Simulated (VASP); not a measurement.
# MnO2 (P4_2/mnm) in VASP: single point with PBEsol

Aim: the single point of MnO2 with PBEsol.

Program: VASP 6.6.1. These are calculated values, not measurements. Logs are shortened: lines on timing, memory, paths and dates and some standing lists are left out, and cuts for length are marked.

## (1) The cell of the first run

The structure is tetragonal, space group P4_2/mnm (No. 136). The conventional cell has a = 4.250 Å, b = 4.250 Å, c = 2.766 Å, α = 90.00°, β = 90.00°, γ = 90.00°. Mn (site symmetry mmm) has 6 O at 1.82 Å within 2.4 Å. O (site symmetry m2m) has 3 Mn at 1.82 Å and 1 O at 2.37 Å within 2.4 Å.

## (2) Single point, PBEsol, collinear spin, ferromagnetic start (8.33 Å³/atom)

Input file INCAR:

```
PREC = Accurate
ENCUT = 520
EDIFF = 1E-6
ISMEAR = 0
SIGMA = 0.1
LREAL = F
LASPH = T
NELM = 150
ALGO = Normal
ISIF = 2
LWAVE = F
LCHARG = T
ISPIN = 2
MAGMOM = 2.57 2.57 0.12 0.12 0.12 0.12
LORBIT = 11
LMAXMIX = 4
GGA = PS
LELF = T
LVHAR = T
NBANDS = 38
```

Input file KPOINTS:

```
Automatic mesh
0
Gamma
  8 8 12
```

Input file POSCAR:

```
MnO2
1.0
    4.2497697793      0.0000000000      0.0000000000
    0.0000000000      4.2497697793      0.0000000000
    0.0000000000      0.0000000000      2.7662803455
Mn O
2 4
Direct
    0.0000000000      0.0000000000      0.0000000000
    0.5000000000      0.5000000000      0.5000000000
    0.3025340172      0.3025340172      0.0000000000
    0.1974659828      0.8025340172      0.5000000000
    0.6974659828      0.6974659828      0.0000000000
    0.8025340172      0.1974659828      0.5000000000
```

Potentials or basis: VASP PAW PBE potentials, release 64 (Mn_pv, O).

Launch:

```console
$ cat potpaw_PBE.64/Mn_pv/POTCAR potpaw_PBE.64/O/POTCAR > POTCAR
$ mpirun -np 1 vasp_std > vasp.out
```

OUTCAR:

```text
PREC = Accurate
   ENCUT = 520
   EDIFF = 1E-6
   ISMEAR = 0
   LREAL = F
   LASPH = T
   NELM = 150
   ISIF = 2
   ISPIN = 2
   LORBIT = 11
   GGA = PS

 ion  position               nearest neighbor table
   1  0.000  0.000  0.000-   3 1.82   5 1.82   4 1.82   6 1.82   4 1.82   6 1.82
   2  0.500  0.500  0.500-   4 1.82   6 1.82   5 1.82   3 1.82   3 1.82   5 1.82
   3  0.303  0.303  0.000-   1 1.82   2 1.82   2 1.82
   4  0.197  0.803  0.500-   2 1.82   1 1.82   1 1.82
   5  0.697  0.697  0.000-   1 1.82   2 1.82   2 1.82
   6  0.803  0.197  0.500-   2 1.82   1 1.82   1 1.82

  LATTYP: Found a simple tetragonal cell.
 ALAT       =     4.2497697793
 C/A-ratio  =     0.6509247534

  Lattice vectors:

 A1 = (   4.2497697793,   0.0000000000,   0.0000000000)
 A2 = (   0.0000000000,   4.2497697793,   0.0000000000)
 A3 = (   0.0000000000,   0.0000000000,   2.7662803455)

Analysis of symmetry for initial positions (statically):
=====================================================================
 Subroutine PRICEL returns:
 Original cell was already a primitive cell.

 Routine SETGRP: Setting up the symmetry group for a
 simple tetragonal supercell.

 Subroutine GETGRP returns: Found 16 space group operations
 (whereof  8 operations were pure point group operations)
 out of a pool of 16 trial point group operations.

The static configuration has the point symmetry D_2h.
 The point group associated with its full space group is D_4h.

Analysis of symmetry for dynamics (positions and initial velocities):
=====================================================================
 Subroutine PRICEL returns:
 Original cell was already a primitive cell.

 Routine SETGRP: Setting up the symmetry group for a
 simple tetragonal supercell.

 Subroutine GETGRP returns: Found 16 space group operations
 (whereof  8 operations were pure point group operations)
 out of a pool of 16 trial point group operations.

The dynamic configuration has the point symmetry D_2h.
 The point group associated with its full space group is D_4h.

Analysis of structural, dynamic, and magnetic symmetry:
=====================================================================
 Subroutine PRICEL returns:
 Original cell was already a primitive cell.

 Routine SETGRP: Setting up the symmetry group for a
 simple tetragonal supercell.

 Subroutine GETGRP returns: Found 16 space group operations
 (whereof  8 operations were pure point group operations)
 out of a pool of 16 trial point group operations.

The overall configuration has the point symmetry D_2h.
 The point group associated with its full space group is D_4h.

 Subroutine INISYM returns: Found 16 space group operations
 (whereof  8 operations are pure point group operations),
 and found     1 'primitive' translations

----------------------------------------------------------------------------------------

                                     Primitive cell

  volume of cell :      49.9605

  direct lattice vectors                    reciprocal lattice vectors
     4.249769779  0.000000000  0.000000000     0.235306864  0.000000000  0.000000000
     0.000000000  4.249769779  0.000000000     0.000000000  0.235306864  0.000000000
     0.000000000  0.000000000  2.766280345     0.000000000  0.000000000  0.361496260

  length of vectors
     4.249769779  4.249769779  2.766280345     0.235306864  0.235306864  0.361496260

  position of ions in fractional coordinates (direct lattice)
     0.000000000  0.000000000  0.000000000
     0.500000000  0.500000000  0.500000000
     0.302534017  0.302534017  0.000000000
     0.197465983  0.802534017  0.500000000
     0.697465983  0.697465983  0.000000000
     0.802534017  0.197465983  0.500000000

  ion indices of the primitive-cell ions
   primitive index   ion index
                 1           1
                 2           2
                 3           3
                 4           4
                 5           5
                 6           6

[... 31 lines left out ...]
  0.375000  0.000000  0.000000      4.000000
  0.500000  0.000000  0.000000      2.000000
  0.125000  0.125000  0.000000      4.000000
[... 16 lines left out ...]
  0.375000  0.125000  0.083333     16.000000
  0.500000  0.125000  0.083333      8.000000
 [... further k-points ...]
   k-points           NKPTS =    105   k-points in BZ     NKDIM =    105   number of bands    NBANDS=     38
   number of dos      NEDOS =    301   number of ions     NIONS =      6
   total plane-waves  NPLWV =  24576
   dimension x,y,z NGX =    32 NGY =   32 NGZ =   24
   dimension x,y,z NGXF=    64 NGYF=   64 NGZF=   48
   ions per type =               2   4
   NGX,Y,Z   is equivalent  to a cutoff of  12.52, 12.52, 14.42 a.u.
   NGXF,Y,Z  is equivalent  to a cutoff of  25.04, 25.04, 28.85 a.u.
 SYSTEM =  unknown system
   PREC   = accura    normal or accurate (medium, high low for compatibility)
   ISTART =      0    job   : 0-new  1-cont  2-samecut
   ICHARG =      2    charge: 1-file 2-atom 10-const
   ISPIN  =      2    spin polarized calculation?
   LNONCOLLINEAR =      F non collinear calculations
   LSORBIT =      F    spin-orbit coupling
   LASPH  =      T    aspherical Exc in radial PAW
   ENCUT  =  520.0 eV  38.22 Ry    6.18 a.u.   7.90  7.90  5.14*2*pi/ulx,y,z
   NELM   =    150;   NELMIN=  2; NELMDL= -5     # of ELM steps
   EDIFF  = 0.1E-05   stopping-criterion for ELM
   LREAL  =      F    real-space projection
   EDIFFG = 0.1E-04   stopping-criterion for IOM
   NSW    =      0    number of steps for IOM
   IBRION =     -1    ionic relax: 0-MD 1-quasi-New 2-CG
   NFREE  =      0    steps in history (QN), initial steepest desc. (CG)
   ISIF   =      2    stress and relaxation
   ISYM   =      2    0-nonsym 1-usesym 2-fastsym
   POTIM  = 0.5000    time-step for ionic-motion
   TEBEG  =    0.0;   TEEND  =   0.0 temperature during run
   PSTRESS=    0.0 pullay stress
   NELECT =      50.0000    total number of electrons
   NUPDOWN=      -1.0000    fix difference up-down
   EMIN   =  10.00;   EMAX   =-10.00  energy-range for DOS
   EFERMI =   0.00;   METHOD = LEGACY
   ISMEAR =     0;   SIGMA  =   0.10  broadening in eV -4-tet -1-fermi 0-gaus
   EFERMI_NEDOS =   21; number of points for ismear=-14 and -15
   IALGO  =     38    algorithm
   IMIX   =      4    mixing-type and parameters
     AMIX     =   0.40;   BMIX     =  1.00
     AMIX_MAG =   1.60;   BMIX_MAG =  1.00
  volume/ion in A,a.u.               =       8.33        56.19
  Fermi-wavevector in a.u.,A,eV,Ry     =   1.637530  3.094482 36.484067  2.681503
  Thomas-Fermi vector in A             =   2.728654
   LORBIT       =     11    0 simple, 1 ext, 2 COOP (PROOUT), +10 PAW based schemes
   GGA     = PS    functional components
   LHFCALC =     F    Hartree Fock is set to
   AEXX    =    0.0000 exact exchange contribution
   IVDW    =     0    specifies the selected vdW correction
   LEPSILON=     F    determine dielectric tensor
   LRPA    =     F    only Hartree local field effects (RPA)
 spin polarized calculation
 Gauss-broadening in eV      SIGMA  =   0.10
  energy-cutoff  :      520.00
  volume of cell :       49.96
 maximum number of plane-waves:      1368
 NGX is ok and might be reduce to    32

 number of electron      50.0000039 magnetization       5.6245184

 Free energy of the ion-electron system (eV)
  ---------------------------------------------------
  ext. energy  EPLUGINS =         0.00000000
  ---------------------------------------------------
  free energy    TOTEN  =       -49.89764001 eV

  energy without entropy =      -49.88120982  energy(sigma->0) =      -49.88942492

 E-fermi :   6.8752     XC(G=0): -12.9431

 val. band max:        6.8739646406   @ k =   0.1250   0.1250   0.4167
 cond. band min:       6.8754006009   @ k =   0.0000   0.0000   0.0000
 fundamental gap:      0.0014359603
 Fermi energy:         6.8751833208

 spin component 1

 k-point     1 :       0.0000    0.0000    0.0000
  band No.  band energies     occupation
      1     -43.7900      1.00000
      2     -43.7766      1.00000
      3     -43.6846      1.00000
      4     -43.6846      1.00000
      5     -43.6395      1.00000
      6     -43.6395      1.00000
[... 949 lines left out ...]
     36      20.0643      0.00000
     37      22.5043      0.00000

 [... further k-points ...]

 spin component 2

 k-point     1 :       0.0000    0.0000    0.0000
  band No.  band energies     occupation
      1     -41.0499      1.00000
      2     -41.0337      1.00000
      3     -41.0103      1.00000
      4     -41.0103      1.00000
      5     -40.9480      1.00000
      6     -40.9480      1.00000
[... 949 lines left out ...]
     36      20.6486      0.00000
     37      22.9262      0.00000

 [... further k-points ...]

 [bands above 37 left out]

------------------------ aborting loop because EDIFF is reached ----------------------------------------

  FORCE on cell =-STRESS in cart. coord.  units (eV):
  Direction    XX          YY          ZZ          XY          YZ          ZX
  --------------------------------------------------------------------------------------
  -------------------------------------------------------------------------------------
  Total        9.0431367      9.0431367      9.0834006      0.0000000      0.0000000      0.0000000
  in kB      290.0031247    290.0031247    291.2943453      0.0000000      0.0000000      0.0000000
  external PRESSURE =     290.4335316 kB  Pullay stress =       0.0000000 kB

 VOLUME and BASIS-vectors are now :
 -----------------------------------------------------------------------------
  energy-cutoff  :      520.00
  volume of cell :       49.96
      direct lattice vectors                 reciprocal lattice vectors
     4.249769779  0.000000000  0.000000000     0.235306864  0.000000000  0.000000000
     0.000000000  4.249769779  0.000000000     0.000000000  0.235306864  0.000000000
     0.000000000  0.000000000  2.766280345     0.000000000  0.000000000  0.361496260

 POSITION                                       TOTAL-FORCE (eV/Angst)
 -----------------------------------------------------------------------------------
      0.00000      0.00000      0.00000         0.000000      0.000000     -0.000000
      2.12488      2.12488      1.38314         0.000000      0.000000     -0.000000
      1.28570      1.28570      0.00000        -0.020264     -0.020264      0.000000
      0.83918      3.41058      1.38314         0.020264     -0.020264     -0.000000
      2.96407      2.96407      0.00000         0.020264      0.020264     -0.000000
      3.41058      0.83918      1.38314        -0.020264      0.020264     -0.000000
 -----------------------------------------------------------------------------------
    total drift:                                0.000000     -0.000000     -0.000000

  FREE ENERGIE OF THE ION-ELECTRON SYSTEM (eV)
  ---------------------------------------------------
  free  energy   TOTEN  =       -49.8976400132 eV

  energy  without entropy=      -49.8812098181  energy(sigma->0) =      -49.88942492

 total charge

# of ion       s       p       d       tot
------------------------------------------
    1        0.408   6.585   5.059  12.053
    2        0.408   6.585   5.059  12.053
    3        1.568   3.506   0.000   5.074
    4        1.568   3.506   0.000   5.074
    5        1.568   3.506   0.000   5.074
    6        1.568   3.506   0.000   5.074
--------------------------------------------------
tot          7.090  27.196  10.118  44.404

 magnetization (x)

# of ion       s       p       d       tot
------------------------------------------
    1        0.016   0.033   2.430   2.480
    2        0.016   0.033   2.430   2.480
    3        0.000   0.112   0.000   0.113
    4        0.000   0.112   0.000   0.113
    5        0.000   0.112   0.000   0.113
    6        0.000   0.112   0.000   0.113
--------------------------------------------------
tot          0.034   0.516   4.861   5.411
```

Wall time 8.7 min (1 thread of Intel Xeon (Emerald Rapids), shared host); peak memory 0.38 GiB.

Results:

* Free energy: -49.8976 eV
* Pressure: 29.0 GPa
* Largest force: 0.029 eV/Å
* Net moment: 5.62 μB per cell
* Site moments: Mn +2.48; O +0.11 μB
* Valence electrons inside the program's atomic spheres: Mn 12.05; O 5.07

Forces on the atoms (eV/Å):
```
Mn   0.000  0.000  0.000
Mn   0.000  0.000  0.000
O   -0.020 -0.020  0.000
O    0.020 -0.020  0.000
O    0.020  0.020  0.000
O   -0.020  0.020  0.000
```

Caveat: the cell stands under pressure; the PAW data sets were made with another functional, which shifts forces and pressure a little; semilocal functionals often make such compounds metallic where correlation or magnetic order opens a gap, which also shifts bond lengths; the run started ferromagnetic, and an antiferromagnetic order may lie lower in energy. With open d or f shells a metallic result of PBEsol can be an artefact of self-interaction; +U or a hybrid may open a gap.
